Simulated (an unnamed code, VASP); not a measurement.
Al7InN8: VASP beside the unnamed code

```xyz
16
Lattice="3.1661 0.0000 5.0721 3.1661 0.0000 -5.0721 -3.1661 5.4839 0.0000" Properties=species:S:1:pos:R:3 pbc="T T T"
In    0.0000    1.8280    0.0000
Al   -1.5831    4.5699    0.0000
Al    3.1661    1.8280    0.0000
Al    1.5831    4.5699    0.0000
Al    1.5831    0.9140   -2.5361
Al    1.5831    0.9140    2.5361
Al    0.0000    3.6559   -2.5361
Al    0.0000    3.6559    2.5361
N     3.1661    1.8280   -3.1346
N     3.1661    1.8280    1.9376
N     1.5831    4.5699   -3.1346
N     1.5831    4.5699    1.9376
N     1.5831    0.9140   -0.5985
N     0.0000    3.6559   -0.5985
N     4.7492    0.9140   -0.5985
N     3.1661    3.6559   -0.5985
```

Alike in both runs: task single point; functional PBEsol; k mesh 4 × 4 × 4; occupations gaussian, width 0.1 eV; no spin polarisation.

|  | VASP | unnamed code |
| --- | --- | --- |
| version | VASP 6.6.1 | unnamed code |
| potentials or method | VASP PAW PBE potentials, release 64 (In_d, Al, N) | scalar-relativistic, plane waves, PAW |
| plane-wave cutoff (eV) | 600 | 420 |
| valence electrons in the cell | 74 | 74 |

```csv
,VASP,unnamed code,unnamed code less VASP
gap on the k mesh at the Fermi level (eV),3.16,3.15,-0.012
least direct gap on the mesh (eV),3.16,3.15,-0.012
pressure (GPa),3.5,3.7,+0.17
"traceless stress, the component that is largest in VASP (GPa)",0.15,0.14,-0.012
rms of the force components (eV/Å),1.434,1.435,+0.0017
```

VASP's potentials were made for PBE, not for PBEsol, and the unnamed code warns of the same on its side. Atom by atom the forces differ by 0.002 eV/Å (rms over components). The functional is the same, so the differences come from potentials, cutoffs and numerics.

Run times:

- unnamed code: 1.4 s of wall time on 8 threads of an Intel Xeon 6975P-C (Granite Rapids), started by `dft run input.yaml --threads 8 --pin off --max-ram 24576MiB --backend cpu --events-out ev --progress --plain --runs-dir out`.

Each run was timed once on a host shared with other jobs, which can slow it. A run may also have computed things that aren't shown. The unnamed code was a development build.
